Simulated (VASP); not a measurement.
# SnC4 (Pm-3m) in VASP: further runs

SnC4 is run at these levels: PBE; tasks: relaxation of cell and atoms, single point.

Program: VASP 6.6.1. These are calculated values, not measurements. Logs are shortened: lines on timing, memory, paths and dates and some standing lists are left out, and cuts for length are marked.

### 1 The cell of the first run

The structure is cubic, space group Pm-3m (No. 221). The conventional cell has a = 4.558 Å, b = 4.558 Å, c = 4.558 Å, α = 90.00°, β = 90.00°, γ = 90.00°. Sn (site symmetry m-3m) has 6 C at 2.28 Å within 3.0 Å. C (site symmetry m-3m) has 12 C at 3.22 Å and 8 Sn at 3.95 Å within 4.2 Å. Within 3.0 Å of C (site symmetry 4/mmm) lie 2 Sn at 2.28 Å.

The cell was generated, and may not be a known phase.

### 2 Relaxation of cell and atoms, PBE

INCAR

```
PREC = Accurate
ENCUT = 600
EDIFF = 1E-7
ISMEAR = 0
SIGMA = 0.2
LREAL = False
LASPH = True
NELM = 120
ALGO = Normal
ISIF = 3
LWAVE = False
LCHARG = False
GGA = PE
IBRION = 2
NSW = 36
EDIFFG = -0.08
GGA_COMPAT = False
NELMIN = 4
```

KPOINTS

```
Automatic mesh
0
Gamma
  4 4 4
```

POSCAR

```
SnC4
1.0
    4.5583219700      0.0000000000      0.0000000000
    0.0000000000      4.5583219700      0.0000000000
    0.0000000000      0.0000000000      4.5583219700
Sn C
1 4
Direct
    0.0000000000      0.0000000000      0.0000000000
    0.5000000000      0.5000000000      0.5000000000
    0.5000000000      0.0000000000      0.0000000000
    0.0000000000      0.5000000000      0.0000000000
    0.0000000000      0.0000000000      0.5000000000
```

Potentials or basis: VASP PAW PBE potentials, release 64 (Sn_d, C).

On the command line:

```sh
cat potpaw_PBE.64/Sn_d/POTCAR potpaw_PBE.64/C/POTCAR > POTCAR
mpirun -np 1 vasp_std > vasp.out
```

OUTCAR:

```text
PREC = Accurate
   ENCUT = 600
   EDIFF = 1E-7
   ISMEAR = 0
   LREAL = False
   LASPH = True
   NELM = 120
   ISIF = 3
   GGA = PE
   IBRION = 2
   NSW = 36
   EDIFFG = -0.08
   NELMIN = 4

 ion  position               nearest neighbor table
   1  0.000  0.000  0.000-   3 2.28   4 2.28   5 2.28   5 2.28   4 2.28   3 2.28
   2  0.500  0.500  0.500-
   3  0.500  0.000  0.000-   1 2.28   1 2.28
   4  0.000  0.500  0.000-   1 2.28   1 2.28
   5  0.000  0.000  0.500-   1 2.28   1 2.28

  LATTYP: Found a simple cubic cell.
 ALAT       =     4.5583219700

  Lattice vectors:

 A1 = (   4.5583219700,   0.0000000000,   0.0000000000)
 A2 = (   0.0000000000,   4.5583219700,   0.0000000000)
 A3 = (   0.0000000000,   0.0000000000,   4.5583219700)

Analysis of symmetry for initial positions (statically):
=====================================================================
 Subroutine PRICEL returns:
 Original cell was already a primitive cell.

 Routine SETGRP: Setting up the symmetry group for a
 simple cubic supercell.

 Subroutine GETGRP returns: Found 48 space group operations
 (whereof 48 operations were pure point group operations)
 out of a pool of 48 trial point group operations.

The static configuration has the point symmetry O_h .

Analysis of symmetry for dynamics (positions and initial velocities):
=====================================================================
 Subroutine PRICEL returns:
 Original cell was already a primitive cell.

 Routine SETGRP: Setting up the symmetry group for a
 simple cubic supercell.

 Subroutine GETGRP returns: Found 48 space group operations
 (whereof 48 operations were pure point group operations)
 out of a pool of 48 trial point group operations.

The dynamic configuration has the point symmetry O_h .

 Subroutine INISYM returns: Found 48 space group operations
 (whereof 48 operations are pure point group operations),
 and found     1 'primitive' translations

----------------------------------------------------------------------------------------

                                     Primitive cell

  volume of cell :      94.7142

  direct lattice vectors                    reciprocal lattice vectors
     4.558321970  0.000000000  0.000000000     0.219378975  0.000000000  0.000000000
     0.000000000  4.558321970  0.000000000     0.000000000  0.219378975  0.000000000
     0.000000000  0.000000000  4.558321970     0.000000000  0.000000000  0.219378975

  length of vectors
     4.558321970  4.558321970  4.558321970     0.219378975  0.219378975  0.219378975

  position of ions in fractional coordinates (direct lattice)
     0.000000000  0.000000000  0.000000000
     0.500000000  0.500000000  0.500000000
     0.500000000  0.000000000  0.000000000
     0.000000000  0.500000000  0.000000000
     0.000000000  0.000000000  0.500000000

  ion indices of the primitive-cell ions
   primitive index   ion index
                 1           1
                 2           2
                 3           3
                 4           4
                 5           5

----------------------------------------------------------------------------------------

 KPOINTS: Automatic mesh

Automatic generation of k-mesh.
 Grid dimensions read from file:
 generate k-points for:    4    4    4

 Generating k-lattice:

[... 48 lines left out ...]
   EDIFFG = -.8E-01   stopping-criterion for IOM
   NSW    =     36    number of steps for IOM
   IBRION =      2    ionic relax: 0-MD 1-quasi-New 2-CG
   NFREE  =      1    steps in history (QN), initial steepest desc. (CG)
   ISIF   =      3    stress and relaxation
   ISYM   =      2    0-nonsym 1-usesym 2-fastsym
   POTIM  = 0.5000    time-step for ionic-motion
   TEBEG  =    0.0;   TEEND  =   0.0 temperature during run
   PSTRESS=    0.0 pullay stress
   NELECT =      30.0000    total number of electrons
   NUPDOWN=      -1.0000    fix difference up-down
   EMIN   =  10.00;   EMAX   =-10.00  energy-range for DOS
   EFERMI =   0.00;   METHOD = LEGACY
   ISMEAR =     0;   SIGMA  =   0.20  broadening in eV -4-tet -1-fermi 0-gaus
   EFERMI_NEDOS =   21; number of points for ismear=-14 and -15
   IALGO  =     38    algorithm
   IMIX   =      4    mixing-type and parameters
     AMIX     =   0.40;   BMIX     =  1.00
     AMIX_MAG =   1.60;   BMIX_MAG =  1.00
  volume/ion in A,a.u.               =      18.94       127.83
  Fermi-wavevector in a.u.,A,eV,Ry     =   1.115947  2.108834 16.943849  1.245338
  Thomas-Fermi vector in A             =   2.252556
   LORBIT       =      0    0 simple, 1 ext, 2 COOP (PROOUT), +10 PAW based schemes
   GGA     = PE    functional components
   LHFCALC =     F    Hartree Fock is set to
   AEXX    =    0.0000 exact exchange contribution
   IVDW    =     0    specifies the selected vdW correction
   LEPSILON=     F    determine dielectric tensor
   LRPA    =     F    only Hartree local field effects (RPA)
 conjugate gradient relaxation of ions
 non-spin polarized calculation
 Gauss-broadening in eV      SIGMA  =   0.20
  energy-cutoff  :      600.00
  volume of cell :       94.71
 maximum number of plane-waves:      3184
   NGX = 19   NGY = 19   NGZ = 19

--------------------------------------- Ionic step        1  -------------------------------------------

 number of electron      30.0000015 magnetization

 Free energy of the ion-electron system (eV)
  ---------------------------------------------------
  ext. energy  EPLUGINS =         0.00000000
  ---------------------------------------------------
  free energy    TOTEN  =       -18.72551391 eV

  energy without entropy =      -18.66382031  energy(sigma->0) =      -18.69466711

------------------------ aborting loop because EDIFF is reached ----------------------------------------

  FORCE on cell =-STRESS in cart. coord.  units (eV):
  Direction    XX          YY          ZZ          XY          YZ          ZX
  --------------------------------------------------------------------------------------
  -------------------------------------------------------------------------------------
  Total       -6.2550907     -6.2550907     -6.2550907     -0.0000000     -0.0000000     -0.0000000
  in kB     -105.8106064   -105.8106064   -105.8106064     -0.0000000     -0.0000000     -0.0000000
  external PRESSURE =    -105.8106064 kB  Pullay stress =       0.0000000 kB

 VOLUME and BASIS-vectors are now :
 -----------------------------------------------------------------------------
  energy-cutoff  :      600.00
  volume of cell :       94.71
      direct lattice vectors                 reciprocal lattice vectors
     4.558321970  0.000000000  0.000000000     0.219378975  0.000000000  0.000000000
     0.000000000  4.558321970  0.000000000     0.000000000  0.219378975  0.000000000
     0.000000000  0.000000000  4.558321970     0.000000000  0.000000000  0.219378975

 POSITION                                       TOTAL-FORCE (eV/Angst)
 -----------------------------------------------------------------------------------
      0.00000      0.00000      0.00000         0.000000      0.000000      0.000000
      2.27916      2.27916      2.27916         0.000000      0.000000      0.000000
      2.27916      0.00000      0.00000         0.000000      0.000000      0.000000
      0.00000      2.27916      0.00000         0.000000      0.000000      0.000000
      0.00000      0.00000      2.27916         0.000000      0.000000      0.000000
 -----------------------------------------------------------------------------------
    total drift:                                0.000000      0.000000     -0.000000

  FREE ENERGIE OF THE ION-ELECTRON SYSTEM (eV)
  ---------------------------------------------------
  free  energy   TOTEN  =       -18.7255139067 eV

  energy  without entropy=      -18.6638203091  energy(sigma->0) =      -18.69466711

--------------------------------------- Ionic step        2  -------------------------------------------

 number of electron      30.0000005 magnetization

 Free energy of the ion-electron system (eV)
  ---------------------------------------------------
  ext. energy  EPLUGINS =         0.00000000
  ---------------------------------------------------
  free energy    TOTEN  =       -19.32755129 eV

  energy without entropy =      -19.25889656  energy(sigma->0) =      -19.29322393

 E-fermi :   3.0908     XC(G=0):  -9.7878

 val. band max:        3.0729412741   @ k =   0.5000   0.2500   0.2500
 cond. band min:       3.1501297294   @ k =   0.5000   0.0000   0.0000
 fundamental gap:      0.0771884552
 Fermi energy:         3.0908343156

 k-point     1 :       0.0000    0.0000    0.0000
  band No.  band energies     occupation
      1     -17.6584      2.00000
      2     -17.6584      2.00000
      3     -17.3423      2.00000
      4     -17.3423      2.00000
      5     -17.3423      2.00000
      6     -10.0216      2.00000
[... 197 lines left out ...]
      6      -6.6590      2.00000
[... 11 lines left out ...]
     18       5.1469      0.00000
     19       5.1469      0.00000

------------------------ aborting loop because EDIFF is reached ----------------------------------------

  FORCE on cell =-STRESS in cart. coord.  units (eV):
  Direction    XX          YY          ZZ          XY          YZ          ZX
  --------------------------------------------------------------------------------------
  -------------------------------------------------------------------------------------
  Total        0.3384343      0.3384343      0.3384343     -0.0000000     -0.0000000      0.0000000
  in kB        6.9004108      6.9004108      6.9004108     -0.0000000     -0.0000000      0.0000000
  external PRESSURE =       6.9004108 kB  Pullay stress =       0.0000000 kB

 VOLUME and BASIS-vectors are now :
 -----------------------------------------------------------------------------
  energy-cutoff  :      600.00
  volume of cell :       78.58
      direct lattice vectors                 reciprocal lattice vectors
     4.283216136 -0.000000000 -0.000000000     0.233469423  0.000000000  0.000000000
    -0.000000000  4.283216136  0.000000000     0.000000000  0.233469423  0.000000000
    -0.000000000 -0.000000000  4.283216136     0.000000000  0.000000000  0.233469423

 POSITION                                       TOTAL-FORCE (eV/Angst)
 -----------------------------------------------------------------------------------
      0.00000      0.00000      0.00000        -0.000000      0.000000      0.000000
      2.14161      2.14161      2.14161        -0.000000      0.000000      0.000000
      2.14161     -0.00000     -0.00000         0.000000      0.000000      0.000000
     -0.00000      2.14161      0.00000        -0.000000     -0.000000      0.000000
     -0.00000     -0.00000      2.14161        -0.000000      0.000000      0.000000
 -----------------------------------------------------------------------------------
    total drift:                                0.000000      0.000000     -0.000000

  FREE ENERGIE OF THE ION-ELECTRON SYSTEM (eV)
  ---------------------------------------------------
  free  energy   TOTEN  =       -19.3275512938 eV

  energy  without entropy=      -19.2588965633  energy(sigma->0) =      -19.29322393

 reached required accuracy - stopping structural energy minimisation
```

It took 52 s on 1 thread of Intel Xeon 8481C, shared host; peak memory 0.22 GiB.

What came out:

```
Free energy                           : -19.3276 eV
Relaxed volume                        : 15.72 Å³/atom
Relaxed cell                          : a = 4.283 Å, b = 4.283 Å, c = 4.283 Å, α = 90.00°, β = 90.00°, γ = 90.00°
Space group after relaxing (to 0.1 Å) : Pm-3m (No. 221)
Energy gained by relaxing             : 120.4 meV/atom
Ionic steps                           : 2
Pressure after relaxing               : 0.7 GPa
Band gap on the k mesh                : zero (bands 15 and 16 overlap by 1.31 eV)
```

Step by step:
| step | energy change (eV) | largest force (eV/Å) | pressure (GPa) | volume (Å³) |
| --- | --- | --- | --- | --- |
| 1 | 0.0000 | 0.0000 | -10.58 | 94.71 |
| 2 | -0.6020 | 0.0000 | 0.69 | 78.58 |

Final structure:
```
Sn C
1.0
     4.28322    0.00000    0.00000
     0.00000    4.28322    0.00000
     0.00000    0.00000    4.28322
Sn C
1 4
Cartesian
  0.0000 0.0000 0.0000
  2.1416 2.1416 2.1416
  2.1416 0.0000 0.0000
  0.0000 2.1416 0.0000
  0.0000 0.0000 2.1416
```

Caveat: the volume moved by over 15 % at a fixed basis, so the end points are rough; spin-orbit coupling is left out, which moves the levels of the heavy elements.

[end of part 1 of 2]

The gap in the log of VASP goes by the Fermi energy; the results here count the filled bands.